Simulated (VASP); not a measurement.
# MgS (Imm2) in VASP: a series of runs

Runs on MgS. Level: PBEsol. Tasks: single point.

Program: VASP 6.6.1. These are calculated values, not measurements. Logs are shortened: lines on timing, memory, paths and dates and some standing lists are left out, and cuts for length are marked.

## Step 1: The cell of the first run

Symmetry: Imm2, No. 44, orthorhombic system. The conventional cell has a = 3.872 Å, b = 4.157 Å, c = 5.879 Å, α = 90.00°, β = 90.00°, γ = 90.00°. Within 3.2 Å of Mg (site symmetry mm2) lie 4 S at 2.43 to 2.55 Å. Within 3.2 Å of S (site symmetry mm2) lie 4 Mg at 2.43 to 2.55 Å.

## Step 2: Single point, PBEsol

Contents of INCAR:

```
SYSTEM = MgS
ALGO = Normal ; EDIFF = 1E-6
ENCUT = 600 ; GGA = PS
GGA_COMPAT = .False. ; ISIF = 2
ISMEAR = 0 ; LASPH = .True.
LCHARG = .False. ; LREAL = .False.
LWAVE = .False. ; NBANDS = 16
NELM = 120 ; PREC = Accurate
SIGMA = 0.02
```

Contents of KPOINTS:

```
k-points
0
Gamma
  6 4 6
  0 0 0
```

Contents of POSCAR:

```
MgS
1.0
    4.1570170645      0.0000000000      0.0000000000
    0.0000000000      5.8789099698      0.0000000000
    0.0000000000      0.0000000000      3.8721196240
Mg S
2 2
Direct
    0.0000000000      0.0000000000      0.0000000000
    0.5000000000      0.5000000000      0.4999970000
    0.5000000000      0.2500000000      0.0000000000
    0.0000000000      0.7500000000      0.4999970000
```

Potentials or basis: VASP PAW PBE potentials, release 64 (Mg, S).

Started as:

```
$ cat potpaw_PBE.64/Mg/POTCAR potpaw_PBE.64/S/POTCAR > POTCAR
$ mpirun -np 1 vasp_std > vasp.out
```

OUTCAR:

```text
SYSTEM = MgS
   EDIFF = 1E-6
   ENCUT = 600
   GGA = PS
   ISIF = 2
   ISMEAR = 0
   LASPH = .True.
   LREAL = .False.
   NELM = 120
   PREC = Accurate

 ion  position               nearest neighbor table
   1  0.000  0.000  0.000-   4 2.43   4 2.43   3 2.55   3 2.55
   2  0.500  0.500  0.500-   3 2.43   3 2.43   4 2.55   4 2.55
   3  0.500  0.250  0.000-   2 2.43   2 2.43   1 2.55   1 2.55
   4  0.000  0.750  0.500-   1 2.43   1 2.43   2 2.55   2 2.55

  LATTYP: Found a simple orthorhombic cell.
 ALAT       =     3.8721196240
 B/A-ratio  =     1.0735766113
 C/A-ratio  =     1.5182666190

  Lattice vectors:

 A1 = (   0.0000000000,   0.0000000000,   3.8721196240)
 A2 = (   4.1570170645,   0.0000000000,   0.0000000000)
 A3 = (   0.0000000000,   5.8789099698,   0.0000000000)

Analysis of symmetry for initial positions (statically):
=====================================================================
 Subroutine PRICEL returns following result:

  LATTYP: Found a body centered orthorhombic cell.
 ALAT       =     3.8721196240
 B/A-ratio  =     1.0735766113
 C/A-ratio  =     1.5182666190

  Lattice vectors:

 A1 = (  -2.0785085322,  -2.9394549849,  -1.9360481956)
 A2 = (   2.0785085322,  -2.9394549849,   1.9360481956)
 A3 = (  -2.0785085322,   2.9394549849,   1.9360714284)

   2 primitive cells build up your supercell.

 Routine SETGRP: Setting up the symmetry group for a
 simple orthorhombic supercell.

 Subroutine GETGRP returns: Found  4 space group operations
 (whereof  4 operations were pure point group operations)
 out of a pool of  8 trial point group operations.

The static configuration has the point symmetry C_2v.

Analysis of symmetry for dynamics (positions and initial velocities):
=====================================================================
 Subroutine PRICEL returns following result:

  LATTYP: Found a body centered orthorhombic cell.
 ALAT       =     3.8721196240
 B/A-ratio  =     1.0735766113
 C/A-ratio  =     1.5182666190

  Lattice vectors:

 A1 = (  -2.0785085322,  -2.9394549849,  -1.9360481956)
 A2 = (   2.0785085322,  -2.9394549849,   1.9360481956)
 A3 = (  -2.0785085322,   2.9394549849,   1.9360714284)

   2 primitive cells build up your supercell.

 Routine SETGRP: Setting up the symmetry group for a
 simple orthorhombic supercell.

 Subroutine GETGRP returns: Found  4 space group operations
 (whereof  4 operations were pure point group operations)
 out of a pool of  8 trial point group operations.

The dynamic configuration has the point symmetry C_2v.

 Subroutine INISYM returns: Found  4 space group operations
 (whereof  4 operations are pure point group operations),
 and found     2 'primitive' translations

----------------------------------------------------------------------------------------

                                     Primitive cell

  volume of cell :      47.3148

  direct lattice vectors                    reciprocal lattice vectors
    -2.078508532 -2.939454985 -1.936048196    -0.240557107 -0.170099560  0.000000000
     2.078508532 -2.939454985  1.936048196     0.000001443 -0.170099560  0.258256484
    -2.078508532  2.939454985  1.936071428    -0.240555664  0.000000000  0.258256484

  length of vectors
     4.087649195  4.087649195  4.087660199     0.294621082  0.309241446  0.352935460

  position of ions in fractional coordinates (direct lattice)
     0.000000000  0.000000000  0.000000000
     0.250000000  0.749997000  0.499997000

  ion indices of the primitive-cell ions
   primitive index   ion index
                 1           1
                 2           4

----------------------------------------------------------------------------------------

 KPOINTS: k-points

Automatic generation of k-mesh.
 Grid dimensions read from file:
 generate k-points for:    6    4    6

 Generating k-lattice:

  Cartesian coordinates                     Fractional coordinates (reciprocal lattice)
     0.040092851  0.000000000  0.000000000     0.166666667  0.000000000  0.000000000
     0.000000000  0.042524890  0.000000000     0.000000000  0.250000000  0.000000000
     0.000000000  0.000000000  0.043042747     0.000000000  0.000000000  0.166666667

  Length of vectors
     0.040092851  0.042524890  0.043042747

  Shift w.r.t. Gamma in fractional coordinates (k-lattice)
     0.000000000  0.000000000  0.000000000

 Subroutine IBZKPT returns following result:
 ===========================================

 Found     48 irreducible k-points:

 Following reciprocal coordinates:
            Coordinates               Weight
  0.000000  0.000000  0.000000      1.000000
  0.166667  0.000000  0.000000      2.000000
  0.333333  0.000000  0.000000      2.000000
  0.500000  0.000000  0.000000      1.000000
  0.000000  0.250000  0.000000      2.000000
  0.166667  0.250000  0.000000      4.000000
[... 16 lines left out ...]
  0.333333  0.500000  0.166667      4.000000
  0.500000  0.500000  0.166667      2.000000
 [... further k-points ...]
   k-points           NKPTS =     48   k-points in BZ     NKDIM =     48   number of bands    NBANDS=     16
   number of dos      NEDOS =    301   number of ions     NIONS =      4
   total plane-waves  NPLWV =  55296
   dimension x,y,z NGX =    36 NGY =   48 NGZ =   32
   dimension x,y,z NGXF=    72 NGYF=   96 NGZF=   64
   ions per type =               2   2
   NGX,Y,Z   is equivalent  to a cutoff of  14.40, 13.57, 13.74 a.u.
   NGXF,Y,Z  is equivalent  to a cutoff of  28.79, 27.15, 27.48 a.u.
 SYSTEM =  MgS
   PREC   = accura    normal or accurate (medium, high low for compatibility)
   ISTART =      0    job   : 0-new  1-cont  2-samecut
   ICHARG =      2    charge: 1-file 2-atom 10-const
   ISPIN  =      1    spin polarized calculation?
   LNONCOLLINEAR =      F non collinear calculations
   LSORBIT =      F    spin-orbit coupling
   LASPH  =      T    aspherical Exc in radial PAW
   ENCUT  =  600.0 eV  44.10 Ry    6.64 a.u.   8.30 11.74  7.73*2*pi/ulx,y,z
   NELM   =    120;   NELMIN=  2; NELMDL= -5     # of ELM steps
   EDIFF  = 0.1E-05   stopping-criterion for ELM
   LREAL  =      F    real-space projection
   EDIFFG = 0.1E-04   stopping-criterion for IOM
   NSW    =      0    number of steps for IOM
   IBRION =     -1    ionic relax: 0-MD 1-quasi-New 2-CG
   NFREE  =      0    steps in history (QN), initial steepest desc. (CG)
   ISIF   =      2    stress and relaxation
   ISYM   =      2    0-nonsym 1-usesym 2-fastsym
   POTIM  = 0.5000    time-step for ionic-motion
   TEBEG  =    0.0;   TEEND  =   0.0 temperature during run
   PSTRESS=    0.0 pullay stress
   NELECT =      16.0000    total number of electrons
   NUPDOWN=      -1.0000    fix difference up-down
   EMIN   =  10.00;   EMAX   =-10.00  energy-range for DOS
   EFERMI =   0.00;   METHOD = LEGACY
   ISMEAR =     0;   SIGMA  =   0.02  broadening in eV -4-tet -1-fermi 0-gaus
   EFERMI_NEDOS =   21; number of points for ismear=-14 and -15
   IALGO  =     38    algorithm
   IMIX   =      4    mixing-type and parameters
     AMIX     =   0.40;   BMIX     =  1.00
     AMIX_MAG =   1.60;   BMIX_MAG =  1.00
  volume/ion in A,a.u.               =      23.66       159.65
  Fermi-wavevector in a.u.,A,eV,Ry     =   0.905258  1.710690 11.149866  0.819492
  Thomas-Fermi vector in A             =   2.028804
   LORBIT       =      0    0 simple, 1 ext, 2 COOP (PROOUT), +10 PAW based schemes
   GGA     = PS    functional components
   LHFCALC =     F    Hartree Fock is set to
   AEXX    =    0.0000 exact exchange contribution
   IVDW    =     0    specifies the selected vdW correction
   LEPSILON=     F    determine dielectric tensor
   LRPA    =     F    only Hartree local field effects (RPA)
 non-spin polarized calculation
 Gauss-broadening in eV      SIGMA  =   0.02
  energy-cutoff  :      600.00
  volume of cell :       94.63
 maximum number of plane-waves:      3196
 NGX is ok and might be reduce to    36

 number of electron      16.0000001 magnetization

 Free energy of the ion-electron system (eV)
  ---------------------------------------------------
  ext. energy  EPLUGINS =         0.00000000
  ---------------------------------------------------
  free energy    TOTEN  =       -17.72540750 eV

  energy without entropy =      -17.72540750  energy(sigma->0) =      -17.72540750

 E-fermi :   1.0598     XC(G=0):  -8.4154

 val. band max:        0.9186128474   @ k =   0.0000   0.0000   0.0000
 cond. band min:       3.8007945277   @ k =   0.0000   0.0000   0.0000
 fundamental gap:      2.8821816802
 Fermi energy:         1.0598144250

 k-point     1 :       0.0000    0.0000    0.0000
  band No.  band energies     occupation
      1     -10.3875      2.00000
      2      -9.5928      2.00000
      3      -2.0939      2.00000
      4      -0.3603      2.00000
      5       0.1040      2.00000
      6       0.6707      2.00000
[... 8 lines left out ...]
     15      11.0978      0.00000
     16      11.1379      0.00000

 k-point     2 :       0.1667    0.0000    0.0000
  band No.  band energies     occupation
      1     -10.3003      2.00000
      2      -9.5995      2.00000
      3      -1.9465      2.00000
      4      -0.7858      2.00000
      5      -0.0229      2.00000
      6       0.1851      2.00000
[... 8 lines left out ...]
     15      10.3694      0.00000
     16      11.0390      0.00000

 k-point     3 :       0.3333    0.0000    0.0000
  band No.  band energies     occupation
      1     -10.0774      2.00000
      2      -9.6571      2.00000
      3      -1.6590      2.00000
      4      -1.2315      2.00000
      5      -1.0316      2.00000
      6      -0.0417      2.00000
[... 8 lines left out ...]
     15       9.5805      0.00000
     16      10.4132      0.00000
[... 362 lines left out ...]
 k-point    23 :       0.3333    0.5000    0.1667
  band No.  band energies     occupation
      1      -9.7945      2.00000
      2      -9.7945      2.00000
      3      -1.8811      2.00000
      4      -1.8811      2.00000
      5      -0.1627      2.00000
      6      -0.1627      2.00000
[... 8 lines left out ...]
     15       8.9691      0.00000
     16       8.9691      0.00000

 k-point    24 :       0.5000    0.5000    0.1667
  band No.  band energies     occupation
      1      -9.7421      2.00000
      2      -9.7421      2.00000
      3      -2.1348      2.00000
      4      -2.1348      2.00000
      5       0.0187      2.00000
      6       0.0187      2.00000
[... 8 lines left out ...]
     15       9.4210      0.00000
     16       9.4210      0.00000

 [... further k-points ...]
[... 5 lines left out ...]
  --------------------------------------------------------------------------------------
  -------------------------------------------------------------------------------------
  Total       -3.0911227     -1.7386205      0.7114357      0.0000000      0.0000000      0.0000000
  in kB      -52.3358700    -29.4366243     12.0453347      0.0000000      0.0000000      0.0000000
  external PRESSURE =     -23.2423865 kB  Pullay stress =       0.0000000 kB

 VOLUME and BASIS-vectors are now :
 -----------------------------------------------------------------------------
  energy-cutoff  :      600.00
  volume of cell :       94.63
      direct lattice vectors                 reciprocal lattice vectors
     4.157017064  0.000000000  0.000000000     0.240557107  0.000000000  0.000000000
     0.000000000  5.878909970  0.000000000     0.000000000  0.170099560  0.000000000
     0.000000000  0.000000000  3.872119624     0.000000000  0.000000000  0.258256484

 POSITION                                       TOTAL-FORCE (eV/Angst)
 -----------------------------------------------------------------------------------
      0.00000      0.00000      0.00000        -0.000000      0.337790      0.000000
      2.07851      2.93945      1.93605        -0.000000      0.337790      0.000000
      2.07851      1.46973      0.00000         0.000000     -0.337790      0.000000
      0.00000      4.40918      1.93605         0.000000     -0.337790     -0.000000
 -----------------------------------------------------------------------------------
    total drift:                                0.000000      0.000063      0.006486

  FREE ENERGIE OF THE ION-ELECTRON SYSTEM (eV)
  ---------------------------------------------------
  free  energy   TOTEN  =       -17.7254074952 eV

  energy  without entropy=      -17.7254074952  energy(sigma->0) =      -17.72540750
```

Wall time 52 s (1 thread of Intel Xeon 8481C, shared host); peak memory 0.27 GiB.

What came out:

| Quantity | Value |
| --- | --- |
| Free energy | -17.7254 eV |
| Pressure | -2.3 GPa |
| Largest force | 0.338 eV/Å |
| Band gap on the k mesh | 2.88 eV |

Forces on the atoms (eV/Å):
```
Mg   0.000  0.338  0.000
Mg   0.000  0.338  0.000
S    0.000 -0.338  0.000
S    0.000 -0.338  0.000
```

Stress tensor (GPa, compression positive):
```
-5.23  0.00  0.00
 0.00 -2.94  0.00
 0.00  0.00  1.20
```

Levels at points of the mesh, in eV from the valence-band top:
| k point | band 5 | band 6 | band 7 | band 8 | band 9 | band 10 | band 11 | band 12 |
| --- | --- | --- | --- | --- | --- | --- | --- | --- |
| (0.00, 0.00, 0.00) | -0.81 | -0.25 | -0.25 | 0.00 | 2.88 | 3.57 | 5.58 | 7.14 |
| (0.50, 0.00, 0.00) | -1.65 | -1.65 | -0.28 | -0.28 | 6.33 | 6.33 | 6.39 | 6.39 |
| (0.00, 0.50, 0.00) | -0.82 | -0.82 | -0.44 | -0.44 | 4.62 | 4.62 | 6.33 | 6.33 |
| (0.50, 0.50, 0.00) | -0.53 | -0.53 | -0.26 | -0.26 | 4.76 | 4.76 | 7.13 | 7.13 |
| (0.00, 0.00, 0.50) | -1.53 | -1.53 | -0.51 | -0.51 | 5.89 | 5.89 | 6.28 | 6.28 |
| (0.50, 0.00, 0.50) | -1.21 | -1.21 | -1.21 | -1.21 | 3.55 | 3.55 | 5.24 | 5.24 |
| (0.00, 0.50, 0.50) | -0.63 | -0.63 | -0.49 | -0.49 | 4.55 | 4.55 | 7.09 | 7.09 |
| (0.50, 0.50, 0.50) | -1.89 | -1.89 | -1.45 | -1.45 | 5.05 | 5.05 | 7.32 | 7.32 |

Caveat: the stress differs along the axes, from -5 to 1 GPa; the PAW data sets were made with another functional, which shifts forces and pressure a little.

## Step 3: Single point, PBEsol

Contents of INCAR:

```
SYSTEM = MgS
PREC     = Accurate       ! precision mode
ENCUT    = 600            ! plane-wave cutoff, eV
EDIFF    = 1E-6           ! SCF threshold, eV
ISMEAR   = 0              ! smearing method
SIGMA    = 0.1            ! smearing width, eV
LREAL    = .FALSE.        ! projectors in reciprocal space
LASPH    = .TRUE.         ! aspherical terms in the spheres
NELM     = 120            ! most SCF steps
ALGO     = Normal         ! electronic algorithm
ISIF     = 2              ! what is computed and relaxed
LWAVE    = .FALSE.        ! write WAVECAR
LCHARG   = .FALSE.        ! write CHGCAR
GGA      = PS             ! functional
NBANDS   = 16             ! bands
GGA_COMPAT= .FALSE.
```

Contents of KPOINTS:

```
regular mesh
0
G
  4 4 6
  0 0 0
```

POSCAR is that of step 2.

Potentials or basis: VASP PAW PBE potentials, release 64 (Mg, S).

Started as:

```
$ cat potpaw_PBE.64/Mg/POTCAR potpaw_PBE.64/S/POTCAR > POTCAR
$ mpirun -np 1 vasp_std > vasp.out
```

Run time: 48 s. Hardware: 1 thread of Intel Xeon 8481C, shared host; peak memory 0.25 GiB.

It converged, with:

| Quantity | Value |
| --- | --- |
| Free energy | -17.7215 eV |
| Pressure | -2.3 GPa |
| Largest force | 0.338 eV/Å |
| Band gap on the k mesh | 2.88 eV |

Forces on the atoms (eV/Å):
```
Mg   0.000  0.338  0.000
Mg   0.000  0.338  0.000
S    0.000 -0.338  0.000
S    0.000 -0.338  0.000
```

Stress tensor (GPa, compression positive):
```
-5.18  0.00  0.00
 0.00 -2.98  0.00
 0.00  0.00  1.19
```

Levels at points of the mesh, in eV from the valence-band top:
```csv
k point,band 6,band 7,band 8,band 9,band 10,band 11
"(0.00, 0.00, 0.00)",-0.25,-0.25,0.00,2.88,3.57,5.58
"(0.50, 0.00, 0.00)",-1.65,-0.28,-0.28,6.33,6.33,6.39
"(0.00, 0.50, 0.00)",-0.82,-0.44,-0.44,4.62,4.62,6.33
"(0.50, 0.50, 0.00)",-0.53,-0.26,-0.26,4.75,4.75,7.13
"(0.00, 0.00, 0.50)",-1.53,-0.51,-0.51,5.89,5.89,6.28
"(0.50, 0.00, 0.50)",-1.21,-1.21,-1.21,3.55,3.55,5.24
"(0.00, 0.50, 0.50)",-0.63,-0.49,-0.49,4.55,4.55,7.08
"(0.50, 0.50, 0.50)",-1.89,-1.45,-1.45,5.05,5.05,7.31
```

Caveat: the stress differs along the axes, from -5 to 1 GPa; the PAW data sets were made with another functional, which shifts forces and pressure a little.
